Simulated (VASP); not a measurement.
Here is a VASP 6.6.1 calculation.

INCAR

```
SYSTEM = Fe
PREC = Accurate
ENCUT = 600
EDIFF = 1E-7
ISMEAR = 0
SIGMA = 0.1
LREAL = .FALSE.
LASPH = .TRUE.
NELM = 120
ALGO = Normal
ISIF = 3
LWAVE = .FALSE.
LCHARG = .FALSE.
GGA = PS
IBRION = 2
NSW = 70
EDIFFG = -0.004
PSTRESS = 30.0
GGA_COMPAT = .FALSE.
NELMIN = 4
```

File KPOINTS:

```
regular mesh
0
G
  27 27 16
  0 0 0
```

File POSCAR:

```
Fe
1.0
    2.4107350907      0.0000000000      0.0000000000
   -1.2053675454      2.0877578304      0.0000000000
    0.0000000000      0.0000000000      3.8141648451
Fe
2
Direct
    0.3333333333      0.6666666667      0.2500000000
    0.6666666667      0.3333333333      0.7500000000
```

Potentials or basis: VASP PAW PBE potentials, release 64 (Fe).

Run with:

```console
$ cat potpaw_PBE.64/Fe/POTCAR > POTCAR
$ mpirun -np 1 vasp_std > vasp.out
```

What does it give for the space group after relaxing (to 0.1 Å)?

P6_3/mmc (No. 194).

Estimate the relaxed volume.

9.71 Å³/atom.

Final structure:
```xyz
2
Lattice="2.4204 0.0000 0.0000 -1.2102 2.0962 0.0000 0.0000 0.0000 3.8266" Properties=species:S:1:pos:R:3 pbc="T T T"
Fe    0.0000    1.3974    0.9566
Fe    1.2102    0.6987    2.8699
```

Caveat: the cell is relaxed towards a set pressure, so the run minimises the enthalpy, not the energy; the PAW data sets were made with another functional, which shifts forces and pressure a little; the run has no spin polarisation. Spin polarisation is off, so any magnetic state and its effect on volume and gap are missing.

Cost: the PBEsol cell relaxation behind this (2 atoms in its input) took 12 min of wall time on one MPI rank of virtual AMD Turin. The host was shared, so the time is rough.
